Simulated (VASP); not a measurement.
# MgNb2O4 (P-6m2) in VASP: notebook

Runs on MgNb2O4. Level: PBE. Tasks: single point, relaxation of cell and atoms.

Everything below comes from runs of VASP 6.6.1. Logs are shortened: lines on timing, memory, paths and dates and some standing lists are left out, and cuts for length are marked.

**1. The cell of the first run**

It takes space group P-6m2 (No. 187, hexagonal). The conventional cell has a = 4.123 Å, b = 4.123 Å, c = 6.189 Å, α = 90.00°, β = 90.00°, γ = 120.00°. Within 2.5 Å of Mg (site symmetry -6m2) lie 2 O at 1.87 Å and 3 Nb at 2.38 Å. Nb (site symmetry -6m2) has 3 Mg at 2.38 Å and 6 O at 3.03 Å and 2 Nb at 3.09 Å within 3.1 Å. Within 3.3 Å of Nb (site symmetry -6m2) lie 12 O at 2.49 to 2.68 Å and 2 Nb at 3.09 Å. Within 2.5 Å of O (site symmetry 3m) lie 1 Mg at 1.87 Å and 4 O at 2.43 to 2.45 Å. O (site symmetry 3m) has 1 O at 1.43 Å within 1.9 Å.

The cell was generated, and may not be a known phase.

**2. Single point, PBE**

INCAR reads:

```
SYSTEM = MgNb2O4
PREC     = Accurate       ! precision mode
ENCUT    = 600            ! plane-wave cutoff, eV
EDIFF    = 1E-6           ! SCF threshold, eV
ISMEAR   = 0              ! smearing method
SIGMA    = 0.15           ! smearing width, eV
LREAL    = .FALSE.        ! projectors in reciprocal space
LASPH    = .TRUE.         ! aspherical terms in the spheres
NELM     = 120            ! most SCF steps
ALGO     = Normal         ! electronic algorithm
ISIF     = 2              ! what is computed and relaxed
LWAVE    = .FALSE.        ! write WAVECAR
LCHARG   = .TRUE.         ! write CHGCAR
GGA      = PE             ! functional
LELF     = .TRUE.         ! ELF
LVHAR    = .TRUE.       
NBANDS   = 35             ! bands
GGA_COMPAT= .FALSE.
```

KPOINTS reads:

```
regular mesh
0
G
  3 3 2
  0 0 0
```

POSCAR reads:

```
MgNb2O4
1.0
    4.1227873407      0.0000000000      0.0000000000
   -2.0613936704      3.5704385715      0.0000000000
    0.0000000000      0.0000000000      6.1891946421
Mg Nb O
1 2 4
Direct
    0.6666666667      0.3333333333      0.5000000000
    0.3333333333      0.6666666667      0.5000000000
    0.3333333333      0.6666666667      0.0000000000
    0.6666666667      0.3333333333      0.8019231849
    0.6666666667      0.3333333333      0.1980768151
    0.0000000000      0.0000000000      0.1155110428
    0.0000000000      0.0000000000      0.8844889572
```

Potentials or basis: VASP PAW PBE potentials, release 64 (Mg, Nb_sv, O).

The run is started by

```sh
> cat potpaw_PBE.64/Mg/POTCAR potpaw_PBE.64/Nb_sv/POTCAR potpaw_PBE.64/O/POTCAR > POTCAR
> mpirun -np 1 vasp_std > vasp.out
```

OUTCAR:

```text
SYSTEM = MgNb2O4
   PREC = Accurate
   ENCUT = 600
   EDIFF = 1E-6
   ISMEAR = 0
   LREAL = .FALSE.
   LASPH = .TRUE.
   NELM = 120
   ISIF = 2
   GGA = PE

 ion  position               nearest neighbor table
   1  0.667  0.333  0.500-   4 1.87   5 1.87   2 2.38   2 2.38   2 2.38
   2  0.333  0.667  0.500-   1 2.38   1 2.38   1 2.38
   3  0.333  0.667  0.000-   6 2.49   7 2.49   6 2.49   7 2.49   6 2.49   7 2.49
   4  0.667  0.333  0.802-   1 1.87
   5  0.667  0.333  0.198-   1 1.87
   6  0.000  0.000  0.116-   7 1.43   3 2.49   3 2.49   3 2.49
   7  0.000  0.000  0.884-   6 1.43   3 2.49   3 2.49   3 2.49

  LATTYP: Found a hexagonal cell.
 ALAT       =     4.1227873407
 C/A-ratio  =     1.5012160780

  Lattice vectors:

 A1 = (   4.1227873407,   0.0000000000,   0.0000000000)
 A2 = (  -2.0613936704,   3.5704385715,   0.0000000000)
 A3 = (   0.0000000000,   0.0000000000,   6.1891946421)

Analysis of symmetry for initial positions (statically):
=====================================================================
 Subroutine PRICEL returns:
 Original cell was already a primitive cell.

 Routine SETGRP: Setting up the symmetry group for a
 hexagonal supercell.

 Subroutine GETGRP returns: Found 12 space group operations
 (whereof 12 operations were pure point group operations)
 out of a pool of 24 trial point group operations.

The static configuration has the point symmetry D_3h.

Analysis of symmetry for dynamics (positions and initial velocities):
=====================================================================
 Subroutine PRICEL returns:
 Original cell was already a primitive cell.

 Routine SETGRP: Setting up the symmetry group for a
 hexagonal supercell.

 Subroutine GETGRP returns: Found 12 space group operations
 (whereof 12 operations were pure point group operations)
 out of a pool of 24 trial point group operations.

The dynamic configuration has the point symmetry D_3h.

 Subroutine INISYM returns: Found 12 space group operations
 (whereof 12 operations are pure point group operations),
 and found     1 'primitive' translations

----------------------------------------------------------------------------------------

                                     Primitive cell

  volume of cell :      91.1059

  direct lattice vectors                    reciprocal lattice vectors
     4.122787341  0.000000000  0.000000000     0.242554349  0.140038819  0.000000000
    -2.061393670  3.570438571  0.000000000     0.000000000  0.280077638  0.000000000
     0.000000000  0.000000000  6.189194642     0.000000000  0.000000000  0.161571910

  length of vectors
     4.122787341  4.122787341  6.189194642     0.280077638  0.280077638  0.161571910

  position of ions in fractional coordinates (direct lattice)
     0.666666667  0.333333333  0.500000000
     0.333333333  0.666666667  0.500000000
     0.333333333  0.666666667  0.000000000
     0.666666667  0.333333333  0.801923185
     0.666666667  0.333333333  0.198076815
     0.000000000  0.000000000  0.115511043
     0.000000000  0.000000000  0.884488957

  ion indices of the primitive-cell ions
   primitive index   ion index
                 1           1
                 2           2
                 3           3
                 4           4
                 5           5
                 6           6
                 7           7

----------------------------------------------------------------------------------------

 KPOINTS: regular mesh

Automatic generation of k-mesh.
 Grid dimensions read from file:
 generate k-points for:    3    3    2

 Generating k-lattice:

  Cartesian coordinates                     Fractional coordinates (reciprocal lattice)
     0.080851450  0.046679606  0.000000000     0.333333333 -0.000000000  0.000000000
     0.000000000  0.093359213  0.000000000     0.000000000  0.333333333  0.000000000
     0.000000000  0.000000000  0.080785955     0.000000000  0.000000000  0.500000000

  Length of vectors
     0.093359213  0.093359213  0.080785955

  Shift w.r.t. Gamma in fractional coordinates (k-lattice)
     0.000000000  0.000000000  0.000000000

 Subroutine IBZKPT returns following result:
 ===========================================

 Found      6 irreducible k-points:

 Following reciprocal coordinates:
            Coordinates               Weight
  0.000000  0.000000  0.000000      1.000000
  0.333333  0.000000  0.000000      6.000000
  0.333333  0.333333  0.000000      2.000000
  0.000000  0.000000  0.500000      1.000000
  0.333333  0.000000  0.500000      6.000000
  0.333333  0.333333  0.500000      2.000000
   k-points           NKPTS =      6   k-points in BZ     NKDIM =      6   number of bands    NBANDS=     35
   number of dos      NEDOS =    301   number of ions     NIONS =      7
   total plane-waves  NPLWV =  64800
   dimension x,y,z NGX =    36 NGY =   36 NGZ =   50
   dimension x,y,z NGXF=    72 NGYF=   72 NGZF=  100
   ions per type =               1   2   4
   NGX,Y,Z   is equivalent  to a cutoff of  14.52, 14.52, 13.43 a.u.
   NGXF,Y,Z  is equivalent  to a cutoff of  29.03, 29.03, 26.86 a.u.
 SYSTEM =  MgNb2O4
   PREC   = accura    normal or accurate (medium, high low for compatibility)
   ISTART =      0    job   : 0-new  1-cont  2-samecut
   ICHARG =      2    charge: 1-file 2-atom 10-const
   ISPIN  =      1    spin polarized calculation?
   LNONCOLLINEAR =      F non collinear calculations
   LSORBIT =      F    spin-orbit coupling
   LASPH  =      T    aspherical Exc in radial PAW
   ENCUT  =  600.0 eV  44.10 Ry    6.64 a.u.   8.23  8.23 12.36*2*pi/ulx,y,z
   NELM   =    120;   NELMIN=  2; NELMDL= -5     # of ELM steps
   EDIFF  = 0.1E-05   stopping-criterion for ELM
   LREAL  =      F    real-space projection
[... 7 lines left out ...]
   TEBEG  =    0.0;   TEEND  =   0.0 temperature during run
   PSTRESS=    0.0 pullay stress
   NELECT =      52.0000    total number of electrons
   NUPDOWN=      -1.0000    fix difference up-down
   EMIN   =  10.00;   EMAX   =-10.00  energy-range for DOS
   EFERMI =   0.00;   METHOD = LEGACY
   ISMEAR =     0;   SIGMA  =   0.15  broadening in eV -4-tet -1-fermi 0-gaus
   EFERMI_NEDOS =   21; number of points for ismear=-14 and -15
   IALGO  =     38    algorithm
   IMIX   =      4    mixing-type and parameters
     AMIX     =   0.40;   BMIX     =  1.00
     AMIX_MAG =   1.60;   BMIX_MAG =  1.00
  volume/ion in A,a.u.               =      13.02        87.83
  Fermi-wavevector in a.u.,A,eV,Ry     =   1.357981  2.566212 25.090677  1.844113
  Thomas-Fermi vector in A             =   2.484853
   LORBIT       =      0    0 simple, 1 ext, 2 COOP (PROOUT), +10 PAW based schemes
   GGA     = PE    functional components
   LHFCALC =     F    Hartree Fock is set to
   AEXX    =    0.0000 exact exchange contribution
   IVDW    =     0    specifies the selected vdW correction
   LEPSILON=     F    determine dielectric tensor
   LRPA    =     F    only Hartree local field effects (RPA)
 non-spin polarized calculation
 Gauss-broadening in eV      SIGMA  =   0.15
  energy-cutoff  :      600.00
  volume of cell :       91.11
 maximum number of plane-waves:      3072
 NGX is ok and might be reduce to    36

 number of electron      52.0000000 magnetization

 Free energy of the ion-electron system (eV)
  ---------------------------------------------------
  ext. energy  EPLUGINS =         0.00000000
  ---------------------------------------------------
  free energy    TOTEN  =       -38.43255274 eV

  energy without entropy =      -38.34749881  energy(sigma->0) =      -38.39002577

 E-fermi :   6.4802     XC(G=0): -11.0731

 val. band max:        6.4432571895   @ k =   0.3333   0.0000   0.5000
 cond. band min:       6.5053208663   @ k =   0.0000   0.0000   0.5000
 fundamental gap:      0.0620636767
 Fermi energy:         6.4802394949

 k-point     1 :       0.0000    0.0000    0.0000
  band No.  band energies     occupation
      1     -50.2680      2.00000
      2     -48.8750      2.00000
      3     -26.3685      2.00000
      4     -26.3685      2.00000
      5     -25.8221      2.00000
      6     -25.0338      2.00000
[... 27 lines left out ...]
     34       9.1139      0.00000
     35       9.4029      0.00000

 k-point     2 :       0.3333    0.0000    0.0000
  band No.  band energies     occupation
      1     -50.2666      2.00000
      2     -48.8731      2.00000
      3     -26.4177      2.00000
      4     -26.3757      2.00000
      5     -25.8153      2.00000
      6     -25.0319      2.00000
[... 27 lines left out ...]
     34       9.3739      0.00000
     35      10.2834      0.00000

 k-point     3 :       0.3333    0.3333    0.0000
  band No.  band energies     occupation
      1     -50.2659      2.00000
      2     -48.8721      2.00000
      3     -26.4256      2.00000
      4     -26.3958      2.00000
      5     -25.8118      2.00000
      6     -25.0310      2.00000
[... 27 lines left out ...]
     34       9.7060      0.00000
     35      10.5409      0.00000

 k-point     4 :       0.0000    0.0000    0.5000
  band No.  band energies     occupation
      1     -50.2678      2.00000
      2     -48.8753      2.00000
      3     -26.3682      2.00000
      4     -26.3682      2.00000
      5     -25.7649      2.00000
      6     -25.0976      2.00000
[... 27 lines left out ...]
     34       8.5799      0.00000
     35      10.1265      0.00000

 k-point     5 :       0.3333    0.0000    0.5000
  band No.  band energies     occupation
      1     -50.2664      2.00000
      2     -48.8734      2.00000
      3     -26.4174      2.00000
      4     -26.3754      2.00000
      5     -25.7587      2.00000
      6     -25.0948      2.00000
[... 27 lines left out ...]
     34       8.3716      0.00000
     35      10.1062      0.00000

 k-point     6 :       0.3333    0.3333    0.5000
  band No.  band energies     occupation
      1     -50.2657      2.00000
      2     -48.8724      2.00000
      3     -26.4252      2.00000
      4     -26.3954      2.00000
      5     -25.7556      2.00000
      6     -25.0934      2.00000
[... 27 lines left out ...]
     34       8.4441      0.00000
     35       9.2273      0.00000

------------------------ aborting loop because EDIFF is reached ----------------------------------------

  FORCE on cell =-STRESS in cart. coord.  units (eV):
  Direction    XX          YY          ZZ          XY          YZ          ZX
  --------------------------------------------------------------------------------------
  -------------------------------------------------------------------------------------
  Total       -0.2165432     -0.2165432      0.0164166      0.0000000      0.0000000     -0.0000000
  in kB       -3.8081005     -3.8081005      0.2887010      0.0000000      0.0000000     -0.0000000
  external PRESSURE =      -2.4425000 kB  Pullay stress =       0.0000000 kB

 VOLUME and BASIS-vectors are now :
 -----------------------------------------------------------------------------
  energy-cutoff  :      600.00
  volume of cell :       91.11
      direct lattice vectors                 reciprocal lattice vectors
     4.122787341  0.000000000  0.000000000     0.242554349  0.140038819  0.000000000
    -2.061393670  3.570438571  0.000000000     0.000000000  0.280077638  0.000000000
     0.000000000  0.000000000  6.189194642     0.000000000  0.000000000  0.161571910

 POSITION                                       TOTAL-FORCE (eV/Angst)
 -----------------------------------------------------------------------------------
      2.06139      1.19015      3.09460         0.000000      0.000000      0.000000
     -0.00000      2.38029      3.09460         0.000000      0.000000      0.000000
     -0.00000      2.38029      0.00000         0.000000      0.000000      0.000000
      2.06139      1.19015      4.96326        -0.000000      0.000000      0.056996
      2.06139      1.19015      1.22594        -0.000000      0.000000     -0.056996
      0.00000      0.00000      0.71492         0.000000      0.000000      0.302348
      0.00000      0.00000      5.47427        -0.000000     -0.000000     -0.302348
 -----------------------------------------------------------------------------------
    total drift:                                0.000000     -0.000000     -0.000000

  FREE ENERGIE OF THE ION-ELECTRON SYSTEM (eV)
  ---------------------------------------------------
  free  energy   TOTEN  =       -38.4325527397 eV

  energy  without entropy=      -38.3474988062  energy(sigma->0) =      -38.39002577
```

Run time: 38 s. Hardware: 1 thread of Intel Xeon 8481C, shared host; peak memory 0.25 GiB.

Results:

```
Free energy            : -38.4326 eV
Pressure               : -0.2 GPa
Largest force          : 0.302 eV/Å
Band gap on the k mesh : zero (bands 26 and 27 overlap by 0.51 eV)
```

Forces in eV/Å, atoms in the order of the input:
```
Mg   0.000  0.000  0.000
Nb   0.000  0.000  0.000
Nb   0.000  0.000  0.000
O    0.000  0.000  0.057
O    0.000  0.000 -0.057
O    0.000  0.000  0.302
O    0.000  0.000 -0.302
```

Stress tensor (GPa, compression positive):
```
-0.38  0.00  0.00
 0.00 -0.38  0.00
 0.00  0.00  0.03
```

Levels at points of the mesh, in eV from the Fermi level:
| k point | band 23 | band 24 | band 25 | band 26 | band 27 | band 28 | band 29 | band 30 |
| --- | --- | --- | --- | --- | --- | --- | --- | --- |
| (0.00, 0.00, 0.00) | -2.27 | -2.15 | -1.41 | -0.54 | -0.54 | 0.97 | 0.97 | 1.94 |
| (0.00, 0.00, 0.50) | -2.47 | -0.90 | -0.43 | -0.43 | -0.10 | 0.03 | 0.68 | 0.68 |

Caveat: the k points lie up to 0.59 Å⁻¹ apart, too coarse for converged energies and pressures of a metal.

**3. Relaxation of cell and atoms, PBE**

This run uses another cell than the first one, of 14.17 Å³/atom.

INCAR reads:

```
SYSTEM = MgNb2O4
PREC = Accurate
ENCUT = 600
EDIFF = 1E-7
ISMEAR = 0
SIGMA = 0.15
LREAL = .False.
LASPH = .True.
NELM = 120
ALGO = Normal
ISIF = 3
LWAVE = .False.
LCHARG = .False.
GGA = PE
IBRION = 2
NSW = 36
EDIFFG = -0.08
GGA_COMPAT = .False.
NELMIN = 4
```

KPOINTS reads:

```
Automatic mesh
0
Gamma
  3 3 2
  0 0 0
```

POSCAR reads:

```
MgNb2O4
1.0
    4.1662673600      0.0000000000      0.0000000000
   -2.0831336800      3.6080933700      0.0000000000
    0.0000000000      0.0000000000      6.5980402400
Mg Nb O
1 2 4
Direct
    0.6666666700      0.3333333300      0.5000000000
    0.3333333300      0.6666666700      0.5000000000
    0.3333333300      0.6666666700      0.0000000000
    0.6666666700      0.3333333300      0.8317616200
    0.6666666700      0.3333333300      0.1682383800
    0.0000000000      0.0000000000      0.0856865200
    0.0000000000      0.0000000000      0.9143134800
```

Potentials or basis: VASP PAW PBE potentials, release 64 (Mg, Nb_sv, O).

The run is started by

```sh
> cat potpaw_PBE.64/Mg/POTCAR potpaw_PBE.64/Nb_sv/POTCAR potpaw_PBE.64/O/POTCAR > POTCAR
> mpirun -np 1 vasp_std > vasp.out
```

It took 9.6 min on 1 thread of Intel Xeon (Emerald Rapids), shared host; peak memory 0.27 GiB.

It converged, with:

```yaml
Free_energy: -38.4512 eV
Relaxed_volume: 12.94 Å³/atom
Relaxed_cell: a = 4.122 Å, b = 4.122 Å, c = 6.157 Å, α = 90.00°, β = 90.00°, γ = 120.00°
Space_group_after_relaxing_to_0.1_Å: P-6m2 (No. 187)
Energy_gained_by_relaxing: 420.8 meV/atom
Ionic_steps: 19
Pressure_after_relaxing: -0.1 GPa
Largest_force_after_relaxing: 0.030 eV/Å
Band_gap_on_the_k_mesh: zero (bands 26 and 27 overlap by 0.52 eV)
```

Forces in eV/Å, atoms in the order of the input:
```
Mg   0.000  0.000  0.000
Nb   0.000  0.000  0.000
Nb   0.000  0.000  0.000
O    0.000  0.000 -0.030
O    0.000  0.000  0.030
O    0.000  0.000  0.023
O    0.000  0.000 -0.023
```

Stress tensor (GPa, compression positive):
```
-0.24  0.00  0.00
 0.00 -0.24  0.00
 0.00  0.00  0.24
```

The path:
| step | energy change (eV) | largest force (eV/Å) | pressure (GPa) | volume (Å³) |
| --- | --- | --- | --- | --- |
| 1 | 0.0000 | 19.2871 | 6.20 | 99.18 |
| 2 | 0.3159 | 0.6979 | -19.02 | 106.96 |
| 3 | 0.2808 | 0.5792 | -18.93 | 106.72 |
| 4 | 0.2361 | 0.4588 | -18.83 | 106.45 |
| 5 | -0.5305 | 1.1799 | -15.96 | 102.84 |
| 6 | -1.4245 | 2.6557 | -12.34 | 101.01 |
| 7 | -1.9961 | 1.6132 | -8.87 | 100.10 |
| 8 | -1.9835 | 1.7778 | -6.48 | 99.73 |
| 9 | -2.0180 | 1.6358 | -8.01 | 99.95 |
| 10 | -2.0184 | 1.6390 | -7.86 | 99.93 |
| 11 | -2.7120 | 1.4517 | -1.51 | 91.97 |
| 12 | -2.8342 | 1.3272 | 4.45 | 87.58 |
| 13 | -2.8270 | 1.1910 | 2.05 | 87.91 |
| 14 | -2.9042 | 0.2471 | 2.98 | 87.73 |
| 15 | -2.9358 | 0.2903 | -0.16 | 90.16 |
| 16 | -2.9363 | 0.2975 | -0.58 | 90.51 |
| 17 | -2.9415 | 0.2996 | 0.05 | 90.68 |
| 18 | -2.9423 | 0.1457 | -0.12 | 90.64 |
| 19 | -2.9453 | 0.0299 | -0.08 | 90.59 |

Final structure:
```cif
data_structure
_symmetry_space_group_name_H-M 'P 1'
_symmetry_Int_Tables_number 1
_cell_length_a 4.1219
_cell_length_b 4.1219
_cell_length_c 6.1566
_cell_angle_alpha 90.000
_cell_angle_beta 90.000
_cell_angle_gamma 120.000
_cell_volume 90.59
loop_
_atom_site_label
_atom_site_type_symbol
_atom_site_fract_x
_atom_site_fract_y
_atom_site_fract_z
_atom_site_occupancy
Mg1 Mg 0.66667 0.33333 0.50000 1
Nb1 Nb 0.33333 0.66667 0.50000 1
Nb2 Nb 0.33333 0.66667 0.00000 1
O1 O 0.66667 0.33333 0.80372 1
O2 O 0.66667 0.33333 0.19628 1
O3 O 0.00000 0.00000 0.11717 1
O4 O 0.00000 0.00000 0.88283 1
```

Levels at points of the mesh, in eV from the Fermi level:
| k point | band 24 | band 25 | band 26 | band 27 | band 28 | band 29 |
| --- | --- | --- | --- | --- | --- | --- |
| (0.00, 0.00, 0.00) | -2.18 | -1.41 | -0.56 | -0.56 | 0.98 | 0.98 |
| (0.00, 0.00, 0.50) | -0.87 | -0.43 | -0.43 | -0.08 | 0.04 | 0.69 |

Caveat: the k points lie up to 0.59 Å⁻¹ apart in the final cell, too coarse for converged energies and pressures of a metal; the standard files for N, O and F lose accuracy on very short bonds.

The gap in the log of VASP goes by the Fermi energy; the results here count the filled bands.